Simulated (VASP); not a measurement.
Runs of VASP 6.6.1 on Mo. The structure is that of space group Cmme (No. 67), or close to it. The cells are those of the table. 

```tsv
cell	further INCAR settings	gap on the mesh (eV)	pressure (GPa)	largest force (eV/Å)
a = 2.721, b = 2.721, c = 10.887 Å, angles 90.0, 90.0, 109.5°, 4 atoms	ALGO = Fast; EDIFF = 1e-06; NBANDS = 36	none	-11.5	0.53
a = 2.721, b = 2.721, c = 11.887 Å, angles 90.0, 90.0, 109.5°, 4 atoms	ALGO = Fast; EDIFF = 1e-07; NBANDS = 36	none	-10.0	0.61
a = 2.721, b = 2.721, c = 13.387 Å, angles 90.0, 90.0, 109.5°, 4 atoms	ALGO = Fast; EDIFF = 1e-06; NBANDS = 36	none	-8.6	0.76
a = 2.721, b = 2.721, c = 9.387 Å, angles 90.0, 90.0, 109.5°, 4 atoms	ALGO = Fast; EDIFF = 1e-07; NBANDS = 36	none	(a)	1.38
```

Alike in all rows: task single point; level PBEsol; potentials or basis VASP PAW PBE potentials, release 64 (Mo_sv); no spin polarisation; k mesh 18 × 18 × 6; cutoff (eV) 520; smearing gaussian 0.15 eV.

Task: Fill in the values left out.

Result: (a) -11.4.

Caveats: the cell stands under tension; the PAW data sets were made with another functional, which shifts forces and pressure a little.

A k mesh can miss the band edges, and the runs leave out spin-orbit coupling on Mo.

A gap of «none» marks levels without a gap at the run's occupations.

Time and hardware: 4 timed runs behind this (PBEsol single point; inputs of 4 atoms) took 9.7 to 24 min of wall time each, on one MPI rank of AMD EPYC 7R43 (Zen 3) or Intel Xeon 6975P-C (Granite Rapids). Launch command: `mpirun -np 1 vasp_std > vasp.out`. The hosts were shared with other jobs, which can slow a run.
